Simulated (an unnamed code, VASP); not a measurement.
Y in VASP and in the unnamed code

INCAR

```
SYSTEM = Y
ALGO     = Normal         ! electronic algorithm
EDIFF    = 1E-6           ! SCF threshold, eV
ENCUT    = 500            ! plane-wave cutoff, eV
GGA      = PE             ! functional
GGA_COMPAT= .FALSE.      
ISIF     = 2              ! what is computed and relaxed
ISMEAR   = 0              ! smearing method
LASPH    = .TRUE.         ! aspherical terms in the spheres
LCHARG   = .FALSE.        ! write CHGCAR
LREAL    = .FALSE.        ! projectors in reciprocal space
LWAVE    = .FALSE.        ! write WAVECAR
NBANDS   = 18             ! bands
NELM     = 120            ! most SCF steps
PREC     = Accurate       ! precision mode
SIGMA    = 0.1            ! smearing width, eV
```

KPOINTS

```
k-points
0
G
  6 6 6
  0 0 0
```

The input POSCAR:

```
Y
1.0
   -3.1610033008      3.1610033008      1.7243856510
    3.1610033008     -3.1610033008      1.7243856510
    3.1610033008      3.1610033008     -1.7243856510
Y
2
Direct
    0.0000000000      0.0000000000      0.0000000000
    0.7500000000      0.2500000000      0.5000000000
```

Input for the unnamed code:

```yaml
crystal:
  lattice:
    - [-3.1610033008, 3.1610033008, 1.724385651]
    - [3.1610033008, -3.1610033008, 1.724385651]
    - [3.1610033008, 3.1610033008, -1.724385651]
  atoms:
    - { symbol: "Y", position: [0.0, 0.0, 0.0] }
    - { symbol: "Y", position: [0.75, 0.25, 0.5] }
basis:
  ecutwfc: 420
kpoints:
  mp_grid: { grid: [6, 6, 6] }
hamiltonian:
  xc: pbe
scf:
  occupations: { method: gaussian, width: 0.1 }
  lower_state_search: "off"
output:
  forces: true
  stress: true
  eigenvalues: true
```

Alike in both runs: task single point; functional PBE; k mesh 6 × 6 × 6; occupations gaussian, width 0.1 eV; no spin polarisation.

```csv
,VASP,unnamed code
version,VASP 6.6.1,unnamed code
potentials or method,"VASP PAW PBE potentials, release 64 (Y_sv)","scalar-relativistic, plane waves, PAW"
plane-wave cutoff (eV),500,420
valence electrons in the cell,22,22
```

The unnamed code gave:

| Property | Result |
| --- | --- |
| gap on the k mesh at the Fermi level (eV) | none |
| pressure (GPa) | -1.5 |
| traceless stress, the component that is largest in VASP (GPa) | -0.02 |

**Question.** Estimate VASP's values.

**Answer.** gap on the k mesh at the Fermi level (eV): none; pressure (GPa): -1.6; traceless stress, the component that is largest in VASP (GPa): -0.07.

A gap of «none» marks a metal or a gap that the smearing closes.
